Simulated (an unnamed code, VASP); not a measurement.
One calculation of Nb3Si2, two programs

```
Nb Si
1.0
     3.98028    0.00000    0.00000
    -1.99014    3.44702    0.00000
     0.00000    0.00000    6.54150
Nb Si
3 2
Cartesian
  0.0000 0.0000 0.0000
  0.0000 2.2980 4.1458
  1.9901 1.1490 2.3957
  0.0000 2.2980 1.3366
  1.9901 1.1490 5.2049
```

Alike in both runs: functional PBE; k mesh 6 × 6 × 4; occupations gaussian, width 0.1 eV; no spin polarisation.

The unnamed code relaxed the structure, and its values are those at the end. VASP's run is a single point on that final structure, the one shown.

|  | VASP | unnamed code |
| --- | --- | --- |
| version | VASP 6.6.1 | unnamed code |
| potentials or method | VASP PAW PBE potentials, release 64 (Nb_sv, Si), cutoff 520 eV | scalar-relativistic, plane waves, PAW |
| valence electrons in the cell | 47 | 47 |

```csv
,VASP,unnamed code,unnamed code less VASP
gap on the k mesh at the Fermi level (eV),none,none,-
pressure (GPa),-0.3,-0.1,+0.22
rms of the force components (eV/Å),0.001,0.004,+0.0025
```

A gap of «none» marks a metal or a gap that the smearing closes. With one functional, cell and mesh, what is left measures potentials, basis and numerics.

Cost of the runs:

|  | unnamed code | VASP |
| --- | --- | --- |
| wall time | 25 s | not given |
| run on | 1 thread | 1 core |
| processor | Arm Neoverse V1 | Intel Xeon 6975P-C (Granite Rapids) |
| launch command | `dft run input.yaml --threads 1 --pin off --max-ram 2560MiB --backend cpu --events-out ev --progress --plain --runs-dir out` | `mpirun -np 1 vasp_std > vasp.out` |

Each run was timed once on a host shared with other jobs, which can slow it. The unnamed code's time covers its whole relaxation, of 7 steps. The unnamed code was a development build.
